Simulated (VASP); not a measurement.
# H4CO in VASP: a series of runs, part 2 of 2

VASP 6.6.1. Earlier steps stand in the parts before.

## Step 3: Single point, r2SCAN+D3(BJ)

Contents of POSCAR:

```
H4CO
1.0
    6.8512850000      0.0000000000      0.0000000000
    0.0000000000      6.8512850000      0.0000000000
    0.0000000000      0.0000000000      6.8512850000
C O H
6 6 24
Direct
    0.0057069586      0.7620760193      0.8389229174
    0.5105757533      0.0203465481      0.6872287461
    0.1324714999      0.3803811986      0.1413311517
    0.5006360121      0.8003899998      0.0959090156
    0.5676453395      0.5431973710      0.5472550040
    1.0034030113      0.9684898526      0.3531600276
    0.0314247619      0.5984570778      0.7133552319
    0.5001835422      0.1206634960      0.5027669992
    0.2248337356      0.3581371962     -0.0451010285
    0.4569945638      0.9911279417      0.1423382621
    0.6735816712      0.4519444163      0.6936508991
    0.9036698955      0.7984341624      0.3827311227
   -0.1497383338      0.7725995926      0.8639693138
    0.1440167793      0.5215226049      0.7517713830
    0.0793573760      0.7338623339      0.9822390982
    0.0735628426      0.8965033567      0.7756209237
    0.5045184954     -0.1343689541      0.6565775617
    0.6070248136      0.2013198984      0.4901708220
    0.6561688793      0.0522821631      0.7494360547
    0.3991076127      0.0744385907      0.7775037821
   -0.0270752129      0.3882337401      0.1179778684
    0.3597865218      0.3109489680     -0.0325632345
    0.1536208171      0.2628266084      0.2445526642
    0.1649033721      0.5198878750      0.2125002828
    0.4718093029      0.7644843267     -0.0550553655
    0.4535061671      1.0335141510      0.2735253314
    0.6526804826      0.7765404592      0.1302529380
    0.4174837275      0.6996935611      0.1941825512
    0.4122438346      0.5242228283      0.5637628562
    0.8018641758      0.5073062936      0.7133698277
    0.6309473332      0.6885861557      0.5233470801
    0.5988657602      0.4809608708      0.3964511767
    0.9455890391      1.0439063621      0.2220021500
    0.9660377579      0.7184929542      0.4848433542
    0.9965137927      1.0813591903      0.4742176103
    1.1543965840      0.9403491462      0.3124085482
```

Contents of INCAR.step1:

```
ALGO = Normal
EDIFF = 1E-4
ENCUT = 520
GGA = PE
ISMEAR = -1
LASPH = True
LCHARG = False
LREAL = Auto
LWAVE = True
NBANDS = 66
NELM = 100
PREC = Accurate
SIGMA = 0.02
```

Contents of INCAR.step2:

```
ALGO = Normal
EDIFF = 1E-6
ENCUT = 520
ISIF = 2
ISMEAR = -1
ISTART = 1
IVDW = 12
LASPH = True
LCHARG = True
LELF = True
LMIXTAU = True
LREAL = Auto
LVHAR = True
LWAVE = False
METAGGA = R2SCAN
NBANDS = 66
NELM = 100
PREC = Accurate
SIGMA = 0.02
VDW_A1 = 0.49484001
VDW_A2 = 5.73083694
VDW_S6 = 1.0
VDW_S8 = 0.78981345
```

Contents of KPOINTS:

```
k-points
0
Gamma
  1 1 1
```

Potentials or basis: VASP PAW PBE potentials, release 64 (C, O, H).

The run is started by

```console
> cat potpaw_PBE.64/C/POTCAR potpaw_PBE.64/O/POTCAR potpaw_PBE.64/H/POTCAR > POTCAR
> cp INCAR.step1 INCAR
> mpirun -np 1 vasp_gam > vasp.out
> cp INCAR.step2 INCAR
> mpirun -np 1 vasp_gam > vasp.out
```

Run time: 3 min. Hardware: 1 thread of Intel Xeon Platinum 8488C (Sapphire Rapids), shared host; peak memory 0.42 GiB.

The run converged. Its results:

```yaml
Free_energy: -194.3516 eV
Pressure: 1.3 GPa
Largest_force: 3.659 eV/Å
Band_gap_on_the_k_mesh: 5.31 eV
Dispersion_energy_per_atom: -0.021 eV
```

Forces in eV/Å, atoms in the order of the input:
```
C    1.311  0.344  1.120
C    1.997  0.520 -1.233
C   -1.027  0.630 -0.097
C    0.177 -1.154  1.976
C    1.673  0.227 -2.334
C    0.694  2.083 -0.735
O   -0.070  0.082 -0.871
O   -2.266 -1.653  0.005
O    0.651 -0.229  0.218
O   -0.966  1.861 -2.999
O   -0.807 -1.361  1.057
O   -0.893 -1.595  0.800
H   -0.201  0.473  0.032
H    0.000 -0.239  0.489
H   -0.472  0.208 -0.766
H   -0.582 -0.510  0.247
H   -0.366 -0.171  0.178
H    2.017  1.630 -0.009
H   -0.557 -0.133  0.183
H   -1.023  0.174  1.017
H    0.359 -0.142 -0.311
H   -0.713  0.172  0.281
H    0.605 -0.261 -0.103
H    0.435 -0.042 -0.062
H   -0.245  0.121 -0.203
H    0.452 -0.372  1.918
H    0.564 -0.524 -0.158
H    0.189  0.073 -0.629
H   -0.411  0.426  0.472
H    0.534  0.107 -0.357
H   -1.006  0.151  0.189
H   -0.144 -0.153  0.710
H   -0.245 -0.393  0.443
H   -0.090  0.328 -0.384
H    0.035 -0.797 -0.401
H    0.390  0.117  0.316
```

Stress tensor (GPa, compression positive):
```
 1.24  0.41  0.14
 0.41  2.89 -0.35
 0.14 -0.35 -0.19
```

Levels at points of the mesh, in eV from the valence-band top:
| k point | band 39 | band 40 | band 41 | band 42 | band 43 | band 44 | band 45 | band 46 |
| --- | --- | --- | --- | --- | --- | --- | --- | --- |
| (0.00, 0.00, 0.00) | -0.92 | -0.64 | -0.35 | 0.00 | 5.31 | 6.70 | 6.88 | 7.03 |

Caveat: the k points lie up to 0.92 Å⁻¹ apart; the atoms stand as in a frame of molecular dynamics; the PAW data sets were made with another functional, which shifts forces and pressure a little.

## Step 4: Single point, r2SCAN+D3(BJ)

Contents of POSCAR:

```
H4CO
1.0
    6.8512850000      0.0000000000      0.0000000000
    0.0000000000      6.8512850000      0.0000000000
    0.0000000000      0.0000000000      6.8512850000
C O H
6 6 24
Direct
   -0.0003940867      0.7655206286      0.8422653561
    0.5172022475      0.0246523097      0.6820326406
    0.1267207538      0.3872558214      0.1411268105
    0.5045184954      0.7908443453      0.1033090873
    0.5718051431      0.5444672058      0.5476198990
    1.0021331765      0.9691466637      0.3525470040
    0.0337600903      0.6031861176      0.7135449773
    0.4943598172      0.1164161176      0.5017306972
    0.2301757991      0.3563856999     -0.0368835919
    0.4613003254      0.9977982233      0.1435205221
    0.6754791254      0.4501053452      0.7051669869
    0.9020643573      0.7877354394      0.3814612879
   -0.1549490351      0.7952668733      0.8403387102
    0.1139786186      0.5124148244      0.7920412010
    0.0471882282      0.7466336607      0.9884131225
    0.0719573044      0.9022103153      0.8013679186
    0.5204425155     -0.1341354213      0.6639338460
    0.5657186936      0.2387727266      0.5336517164
    0.6499364718      0.0776788588      0.7741905351
    0.3867595641      0.0535519979      0.7758982439
   -0.0263162312      0.4156446564      0.0981859607
    0.3676974465      0.3403449134      0.0000000000
    0.1428345194      0.2537918069      0.2321900198
    0.1767405676      0.5141955122      0.2320878492
    0.4791509914      0.7713297578     -0.0562522213
    0.5252591302      1.0066286835      0.2767947911
    0.6509581779      0.7449259518      0.1365437287
    0.3853437713      0.6984675138      0.1579557703
    0.4191184573      0.5371984963      0.5846640448
    0.8168102772      0.4811652121      0.6924248517
    0.6005734691      0.6909944631      0.5317980496
    0.5880502709      0.4771075791      0.4036323113
    0.9465085747      1.0226110868      0.2190537979
    0.9769992053      0.7132092739      0.4742030145
    0.9488730946      1.0779583684      0.4719260693
    1.1589796659      0.9587252610      0.3707625650
```

Contents of INCAR.step1:

```
SYSTEM = H4CO
PREC = Accurate
ENCUT = 520
ISMEAR = -1
SIGMA = 0.02
LREAL = Auto
LASPH = .TRUE.
NELM = 80
NBANDS = 66
GGA = PE
ALGO = Normal
EDIFF = 1E-4
LWAVE = .TRUE.
LCHARG = .FALSE.
```

Contents of INCAR.step2:

```
SYSTEM = H4CO
PREC = Accurate
ENCUT = 520
EDIFF = 1E-6
ISMEAR = -1
SIGMA = 0.02
LREAL = Auto
LASPH = .TRUE.
NELM = 80
ALGO = Normal
ISIF = 2
LWAVE = .FALSE.
LCHARG = .FALSE.
METAGGA = R2SCAN
LMIXTAU = .TRUE.
IVDW = 12
VDW_S6 = 1.0
VDW_S8 = 0.78981345
VDW_A1 = 0.49484001
VDW_A2 = 5.73083694
NBANDS = 66
ISTART = 1
```

Contents of KPOINTS:

```
regular mesh
0
G
  1 1 1
  0 0 0
```

The run is started by

```console
> cat potpaw_PBE.64/C/POTCAR potpaw_PBE.64/O/POTCAR potpaw_PBE.64/H/POTCAR > POTCAR
> cp INCAR.step1 INCAR
> mpirun -np 1 vasp_gam > vasp.out
> cp INCAR.step2 INCAR
> mpirun -np 1 vasp_gam > vasp.out
```

It took 2.6 min on 1 thread of Intel Xeon Platinum 8488C (Sapphire Rapids), shared host; peak memory 0.43 GiB.

Results (log left out):

```
Free energy                : -194.2390 eV
Pressure                   : -0.5 GPa
Largest force              : 3.128 eV/Å
Band gap on the k mesh     : 5.54 eV
Dispersion energy per atom : -0.021 eV
```

Forces on the atoms (eV/Å):
```
C   -0.500  1.114 -0.602
C   -0.131 -0.434  2.728
C   -0.439 -0.245  0.906
C   -1.930  0.841 -2.294
C   -0.720 -2.050  0.605
C   -1.394  0.455  2.763
O    0.731 -0.086  0.785
O    1.368  1.452  0.344
O    0.867  0.576  0.209
O    1.765 -1.630  1.280
O    0.000  0.077 -0.952
O    0.323  0.059 -0.323
H   -0.418 -0.003  0.144
H    0.235 -0.124 -0.449
H    0.230 -0.846  0.925
H    0.219 -0.202 -0.689
H    0.256  0.362 -0.054
H   -0.568 -0.474 -0.853
H   -1.324 -0.643 -1.303
H    0.540  0.030 -0.203
H    0.348 -0.276  0.378
H   -0.506 -0.150 -0.559
H   -0.292  0.704 -0.306
H   -0.071 -0.511 -0.726
H    0.486  0.081  0.508
H   -1.103  0.917 -1.030
H    0.279 -0.038  0.503
H    0.467 -0.026  0.751
H   -0.627 -0.280  0.177
H   -0.492  0.118  0.096
H    1.087  2.097 -0.221
H    0.352 -0.241 -0.026
H    0.188  0.533 -1.178
H    0.022 -0.274  0.323
H    0.542 -0.815 -1.094
H    0.211 -0.068 -0.563
```

Stress tensor (GPa, compression positive):
```
-1.73  0.65 -2.27
 0.65  0.70 -2.16
-2.27 -2.16 -0.53
```

Levels at points of the mesh, in eV from the valence-band top:
| k point | band 38 | band 39 | band 40 | band 41 | band 42 | band 43 | band 44 | band 45 | band 46 | band 47 |
| --- | --- | --- | --- | --- | --- | --- | --- | --- | --- | --- |
| (0.00, 0.00, 0.00) | -0.96 | -0.78 | -0.39 | -0.17 | 0.00 | 5.54 | 6.89 | 7.10 | 7.34 | 7.52 |

Caveat: the k points lie up to 0.92 Å⁻¹ apart; the atoms stand as in a frame of molecular dynamics; the PAW data sets were made with another functional, which shifts forces and pressure a little.

## Step 5: The runs side by side

| cell | gap on the mesh (eV) | pressure (GPa) | largest force (eV/Å) |
| --- | --- | --- | --- |
| as given, atomic positions A | 5.56 | 0.9 | 3.44 |
| as given, atomic positions B | 5.31 | 1.3 | 3.66 |
| as given, atomic positions C | 5.54 | -0.5 | 3.13 |

Alike in all rows: task single point; level r2SCAN+D3(BJ); potentials or basis VASP PAW PBE potentials, release 64 (C, O, H); no spin polarisation; k mesh 1 × 1 × 1; cutoff (eV) 520; smearing fermi-dirac 0.02 eV.

Caveats: all runs use coarse meshes; the atoms stand as in a frame of molecular dynamics; the PAW data sets were made with another functional, which shifts forces and pressure a little.

Total energies depend on the potentials used, so only differences within one code and one set of settings carry meaning.
